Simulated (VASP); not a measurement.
NbSnSe4:

```
CELL_PARAMETERS angstrom
3.48820 0.00000 0.00000
-1.74410 3.02087 0.00000
0.00000 0.00000 13.74169
ATOMIC_POSITIONS crystal
Nb 0.33333 0.66667 0.50000
Sn 0.33333 0.66667 0.00000
Se 0.00000 0.00000 0.12088
Se 0.66667 0.33333 0.37361
Se 0.66667 0.33333 0.62639
Se 0.00000 0.00000 0.87912
```

The cell was built from a structure type or drawn by symmetry, and may not be a known phase.

```yaml
Program: VASP 6.6.1
Task: relaxation of cell and atoms
Functional: PBE
Potentials_or_basis: VASP PAW PBE potentials, release 64 (Nb_sv, Sn_d, Se)
Cutoff: 500 eV
k_mesh: 4 × 4 × 1
Occupations: gaussian, width 0.15 eV
Spin: no spin polarisation
```

At the start: pressure 7.2 GPa; volume 24.13 Å³/atom.

Problem. Where does the relaxation end?

Solution. Over 7 steps the energy falls by 96.6 meV/atom and the volume is 26.42 Å³/atom (+9.5 %); space group P-6m2 (No. 187, to 0.1 Å) before and after.

Step by step:
| step | energy change (eV) | largest force (eV/Å) | pressure (GPa) | volume (Å³) |
| --- | --- | --- | --- | --- |
| 1 | 0.0000 | 2.1087 | 7.18 | 144.80 |
| 2 | -0.2333 | 1.6748 | -5.24 | 168.65 |
| 3 | -0.4117 | 1.3154 | -1.29 | 158.29 |
| 4 | -0.5608 | 0.4280 | -0.27 | 157.99 |
| 5 | -0.5739 | 0.1618 | 0.22 | 157.84 |
| 6 | -0.5739 | 0.1643 | 0.19 | 157.85 |
| 7 | -0.5797 | 0.0685 | -0.13 | 158.53 |

Final structure:
```
Nb Sn Se
1.0
     3.63821    0.00000    0.00000
    -1.81910    3.15078    0.00000
     0.00000    0.00000   13.82969
Nb Sn Se
1 1 4
Direct
  0.33333 0.66667 0.50000
  0.33333 0.66667 0.00000
  0.00000 0.00000 0.12901
  0.66667 0.33333 0.38200
  0.66667 0.33333 0.61800
  0.00000 0.00000 0.87099
```

Caveat: the k points lie up to 0.50 Å⁻¹ apart in the final cell, too coarse for converged energies and pressures of a metal; this functional lacks dispersion, which binds the layers, so the pressure and a relaxed spacing across them are unreliable; the relaxation stopped at a loose force limit of 0.08 eV/Å, so its end isn't a converged minimum.

Time and hardware: the PBE cell relaxation behind this (6 atoms in its input) took 2.7 min of wall time on one MPI rank of Intel Xeon Platinum 8488C (Sapphire Rapids). The command was `mpirun -np 1 vasp_std > vasp.out`. The host was shared with other jobs.
